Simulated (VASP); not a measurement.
# C10N in VASP: a series of runs, part 2 of 2

VASP 6.6.1. Earlier steps stand in the parts before.

### Step 3. Single point, PBE+D3(BJ)

INCAR

```
PREC = Accurate
ENCUT = 520
EDIFF = 1E-6
ISMEAR = 0
SIGMA = 0.05
LREAL = Auto
LASPH = True
NELM = 60
ALGO = Normal
ISIF = 2
LWAVE = False
LCHARG = False
LDIPOL = True
IDIPOL = 3
DIPOL = 0.5 0.5 0.300
GGA = PE
IVDW = 12
NBANDS = 62
```

KPOINTS

```
regular mesh
0
Gamma
  5 8 1
```

POSCAR

```
C10N
1.0
    5.0304222913      0.0000000000      0.0000000000
    0.0000000000      3.5570457144      0.0000000000
    0.0000000000      0.0000000000     23.3751415636
C N
20 2
Direct
    0.2500000000      0.0000000000      0.1711219583
    0.7500000000      0.0000000000      0.1711219583
    0.0000000000      0.2500000000      0.1711219583
    0.5000000000      0.2500000000      0.1711219583
    0.0000000000      0.5000000000      0.2249229405
    0.5000000000      0.5000000000      0.2249229405
    0.2500000000      0.7500000000      0.2249229405
    0.7500000000      0.7500000000      0.2249229405
    0.2500000000      0.0023818349      0.2785827709
    0.7500000000      0.0023818349      0.2785827709
    0.0000000000      0.2476181651      0.2785827709
    0.5000000000      0.2476181651      0.2785827709
    0.0000000000      0.5094747643      0.3338767234
    0.5000000000      0.5094747643      0.3338767234
    0.2500000000      0.7405252357      0.3338767234
    0.7500000000      0.7405252357      0.3338767234
    0.2500000000      0.0286707462      0.3796829011
    0.7500000000      0.0286707462      0.3796829011
    0.0000000000      0.2213292538      0.3796829011
    0.5000000000      0.2213292538      0.3796829011
    0.2500000000      0.7786707462      0.5037463209
    0.2500000000      0.7786707462      0.5508048595
```

Potentials or basis: VASP PAW PBE potentials, release 64 (C, N).

The run is started by

```sh
> cat potpaw_PBE.64/C/POTCAR potpaw_PBE.64/N/POTCAR > POTCAR
> mpirun -np 1 vasp_std > vasp.out
```

OUTCAR:

```text
PREC = Accurate
   ENCUT = 520
   EDIFF = 1E-6
   ISMEAR = 0
   LREAL = Auto
   LASPH = True
   NELM = 60
   ISIF = 2
   GGA = PE
   IVDW = 12
 IVDW          = 12

 ion  position               nearest neighbor table
   1  0.250  0.000  0.171-   3 1.54   4 1.54   7 1.54
   2  0.750  0.000  0.171-   3 1.54   4 1.54   8 1.54
   3  0.000  0.250  0.171-   1 1.54   2 1.54   5 1.54
   4  0.500  0.250  0.171-   1 1.54   2 1.54   6 1.54
   5  0.000  0.500  0.225-   7 1.54   8 1.54   3 1.54  11 1.54
   6  0.500  0.500  0.225-   7 1.54   8 1.54   4 1.54  12 1.54
   7  0.250  0.750  0.225-   5 1.54   6 1.54   1 1.54   9 1.54
   8  0.750  0.750  0.225-   5 1.54   6 1.54   2 1.54  10 1.54
   9  0.250  0.002  0.279-  11 1.53  12 1.53   7 1.54  15 1.59
  10  0.750  0.002  0.279-  11 1.53  12 1.53   8 1.54  16 1.59
  11  0.000  0.248  0.279-   9 1.53  10 1.53   5 1.54  13 1.59
  12  0.500  0.248  0.279-   9 1.53  10 1.53   6 1.54  14 1.59
  13  0.000  0.509  0.334-  19 1.48  16 1.50  15 1.50  11 1.59
  14  0.500  0.509  0.334-  20 1.48  16 1.50  15 1.50  12 1.59
  15  0.250  0.741  0.334-  17 1.48  14 1.50  13 1.50   9 1.59
  16  0.750  0.741  0.334-  18 1.48  14 1.50  13 1.50  10 1.59
  17  0.250  0.029  0.380-  19 1.43  20 1.43  15 1.48
  18  0.750  0.029  0.380-  19 1.43  20 1.43  16 1.48
  19  0.000  0.221  0.380-  17 1.43  18 1.43  13 1.48
  20  0.500  0.221  0.380-  17 1.43  18 1.43  14 1.48
  21  0.250  0.779  0.504-  22 1.10
  22  0.250  0.779  0.551-  21 1.10

  LATTYP: Found a simple orthorhombic cell.
 ALAT       =     3.5570457144
 B/A-ratio  =     1.4142135624
 C/A-ratio  =     6.5715044001

  Lattice vectors:

 A1 = (   0.0000000000,  -3.5570457144,   0.0000000000)
 A2 = (   5.0304222913,   0.0000000000,   0.0000000000)
 A3 = (   0.0000000000,   0.0000000000,  23.3751415636)

Analysis of symmetry for initial positions (statically):
=====================================================================
 Subroutine PRICEL returns:
 Original cell was already a primitive cell.

 Routine SETGRP: Setting up the symmetry group for a
 simple orthorhombic supercell.

 Subroutine GETGRP returns: Found  2 space group operations
 (whereof  1 operations were pure point group operations)
 out of a pool of  8 trial point group operations.

The static configuration has the point symmetry C_1 .
 The point group associated with its full space group is C_1h.

Analysis of symmetry for dynamics (positions and initial velocities):
=====================================================================
 Subroutine PRICEL returns:
 Original cell was already a primitive cell.

 Routine SETGRP: Setting up the symmetry group for a
 simple orthorhombic supercell.

 Subroutine GETGRP returns: Found  2 space group operations
 (whereof  1 operations were pure point group operations)
 out of a pool of  8 trial point group operations.

The dynamic configuration has the point symmetry C_1 .
 The point group associated with its full space group is C_1h.

 Subroutine INISYM returns: Found  2 space group operations
 (whereof  1 operations are pure point group operations),
 and found     1 'primitive' translations

----------------------------------------------------------------------------------------

                                     Primitive cell

  volume of cell :     418.2617
[... 105 lines left out ...]
   dimension x,y,z NGXF=    80 NGYF=   56 NGZF=  360
   ions per type =              20   2
   NGX,Y,Z   is equivalent  to a cutoff of  13.22, 13.09, 12.80 a.u.
   NGXF,Y,Z  is equivalent  to a cutoff of  26.44, 26.17, 25.60 a.u.
 SYSTEM =  unknown system
   PREC   = accura    normal or accurate (medium, high low for compatibility)
   ISTART =      0    job   : 0-new  1-cont  2-samecut
   ICHARG =      2    charge: 1-file 2-atom 10-const
   ISPIN  =      1    spin polarized calculation?
   LNONCOLLINEAR =      F non collinear calculations
   LSORBIT =      F    spin-orbit coupling
   LASPH  =      T    aspherical Exc in radial PAW
   ENCUT  =  520.0 eV  38.22 Ry    6.18 a.u.   9.35  6.61 43.46*2*pi/ulx,y,z
   NELM   =     60;   NELMIN=  2; NELMDL= -5     # of ELM steps
   EDIFF  = 0.1E-05   stopping-criterion for ELM
   LREAL  =      T    real-space projection
   EDIFFG = 0.1E-04   stopping-criterion for IOM
   NSW    =      0    number of steps for IOM
   IBRION =     -1    ionic relax: 0-MD 1-quasi-New 2-CG
   NFREE  =      0    steps in history (QN), initial steepest desc. (CG)
   ISIF   =      2    stress and relaxation
   ISYM   =      2    0-nonsym 1-usesym 2-fastsym
   POTIM  = 0.5000    time-step for ionic-motion
   TEBEG  =    0.0;   TEEND  =   0.0 temperature during run
   PSTRESS=    0.0 pullay stress
   NELECT =      90.0000    total number of electrons
   NUPDOWN=      -1.0000    fix difference up-down
   EMIN   =  10.00;   EMAX   =-10.00  energy-range for DOS
   EFERMI =   0.00;   METHOD = LEGACY
   ISMEAR =     0;   SIGMA  =   0.05  broadening in eV -4-tet -1-fermi 0-gaus
   EFERMI_NEDOS =   21; number of points for ismear=-14 and -15
   IALGO  =     38    algorithm
   IMIX   =      4    mixing-type and parameters
     AMIX     =   0.40;   BMIX     =  1.00
     AMIX_MAG =   1.60;   BMIX_MAG =  1.00
  volume/ion in A,a.u.               =      19.01       128.30
  Fermi-wavevector in a.u.,A,eV,Ry     =   0.981009  1.853838 13.093954  0.962378
  Thomas-Fermi vector in A             =   2.111983
   LORBIT       =      0    0 simple, 1 ext, 2 COOP (PROOUT), +10 PAW based schemes
   GGA     = PE    functional components
   LHFCALC =     F    Hartree Fock is set to
   AEXX    =    0.0000 exact exchange contribution
   IVDW    =    12    specifies the selected vdW correction
   LEPSILON=     F    determine dielectric tensor
   LRPA    =     F    only Hartree local field effects (RPA)
 non-spin polarized calculation
 Gauss-broadening in eV      SIGMA  =   0.05
  energy-cutoff  :      520.00
  volume of cell :      418.26
 maximum number of plane-waves:     11309
 NGX is ok and might be reduce to    40

 dipolmoment           0.000000      0.000000      0.122127 electrons x Angstroem

 number of electron      90.0000008 magnetization

 dipolmoment           0.000000      0.000000     -0.060981 electrons x Angstroem

 Free energy of the ion-electron system (eV)
  ---------------------------------------------------
  ext. energy  EPLUGINS =         0.00000000
  ---------------------------------------------------
  free energy    TOTEN  =      -185.13833978 eV

  energy without entropy =     -185.13318197  energy(sigma->0) =     -185.13576087

 E-fermi :  -1.0483     XC(G=0):  -5.1306

 val. band max:       -1.0598085762   @ k =   0.4000   0.5000   0.0000
 cond. band min:      -1.0079862569   @ k =   0.2000   0.5000   0.0000
 fundamental gap:      0.0518223193
 Fermi energy:        -1.0483013577

 k-point     1 :       0.0000    0.0000    0.0000
  band No.  band energies     occupation
      1     -24.3366      2.00000
      2     -22.5656      2.00000
      3     -20.6928      2.00000
      4     -18.1201      2.00000
      5     -18.1180      2.00000
      6     -17.6557      2.00000
[... 889 lines left out ...]
     56       6.8902      0.00000
     57       7.0779      0.00000
 [bands above 57 left out]

------------------------ aborting loop because EDIFF is reached ----------------------------------------

 vacuum level on the upper side and lower side of the slab       (xc-potential included)        -0.428         0.154

 Edisp (eV)   -3.13510

 E8    (eV) :    -0.9374

  FORCE on cell =-STRESS in cart. coord.  units (eV):
  Direction    XX          YY          ZZ          XY          YZ          ZX
  --------------------------------------------------------------------------------------
  -------------------------------------------------------------------------------------
  Total      -8.27888    11.34309    -1.89929     0.00000    -0.16751     0.00000
  in kB     -31.71275    43.45042    -7.27535     0.00000    -0.64165     0.00000
  external pressure =        1.49 kB  Pullay stress =        0.00 kB

 VOLUME and BASIS-vectors are now :
 -----------------------------------------------------------------------------
  energy-cutoff  :      520.00
  volume of cell :      418.26
      direct lattice vectors                 reciprocal lattice vectors
     5.030422291  0.000000000  0.000000000     0.198790468  0.000000000  0.000000000
     0.000000000  3.557045714  0.000000000     0.000000000  0.281132175  0.000000000
     0.000000000  0.000000000 23.375141564     0.000000000  0.000000000  0.042780490

 POSITION                                       TOTAL-FORCE (eV/Angst)
 -----------------------------------------------------------------------------------
      1.25761      0.00000      4.00000         0.000000      4.258326      0.934581
      3.77282      0.00000      4.00000         0.000000      4.261267      0.954580
      0.00000      0.88926      4.00000        -0.002860     -4.261218      0.945381
      2.51521      0.88926      4.00000         0.002860     -4.261218      0.945381
      0.00000      1.77852      5.25761        -0.002491      1.062906     -0.973928
      2.51521      1.77852      5.25761         0.002491      1.062906     -0.973928
[... 14 lines left out ...]
      1.25761      2.76977     11.77514         0.000000     -0.099535     -2.051438
      1.25761      2.76977     12.87514         0.000000      0.025462      2.156255
 -----------------------------------------------------------------------------------
    total drift:                                0.000000      0.000979     -0.035207

  FREE ENERGIE OF THE ION-ELECTRON SYSTEM (eV)
  ---------------------------------------------------
  free  energy   TOTEN  =      -188.2734402570 eV

  energy  without entropy=     -188.2682824486  energy(sigma->0) =     -188.27086135

 vacuum level on the upper side and lower side of the slab         4.255         4.859
```

It took 17 min on 1 thread of Intel Xeon Platinum 8275CL at 3.00GHz (Skylake/Cascade Lake), shared host; peak memory 0.6 GiB.

What came out:

```
Free energy                : -188.2734 eV
Largest force              : 4.367 eV/Å
Band gap on the k mesh     : zero (bands 45 and 46 overlap by 0.03 eV)
Dispersion energy per atom : -0.143 eV
```

Forces on the atoms (eV/Å):
```
C    0.000  4.258  0.935
C    0.000  4.261  0.955
C   -0.003 -4.261  0.945
C    0.003 -4.261  0.945
C   -0.002  1.063 -0.974
C    0.002  1.063 -0.974
C    0.000 -1.072 -0.961
C    0.000 -1.061 -0.987
C    0.000  0.015 -0.006
C    0.000 -0.003  0.029
C   -0.001  0.009  0.003
C    0.001  0.009  0.003
C    0.020 -0.010 -0.022
C   -0.020 -0.010 -0.022
C    0.000 -0.014  0.043
C    0.000 -0.015 -0.028
C    0.000  0.086 -0.211
C    0.000 -0.020  0.073
C    0.004  0.019  0.075
C   -0.004  0.019  0.075
N    0.000 -0.100 -2.051
N    0.000  0.025  2.156
```

Levels at points of the mesh, in eV from the Fermi level:
```tsv
k point	band 41	band 42	band 43	band 44	band 45	band 46	band 47	band 48	band 49	band 50
(0.00, 0.00, 0.00)	-1.33	-0.80	-0.72	-0.71	-0.05	-0.04	0.16	1.51	3.15	3.33
(0.00, 0.50, 0.00)	-2.57	-0.55	-0.37	-0.16	-0.16	0.14	0.64	0.64	1.06	2.73
```

Caveat: the standard files for N, O and F lose accuracy on very short bonds.

The gap in the log of VASP goes by the Fermi energy; the results here count the filled bands.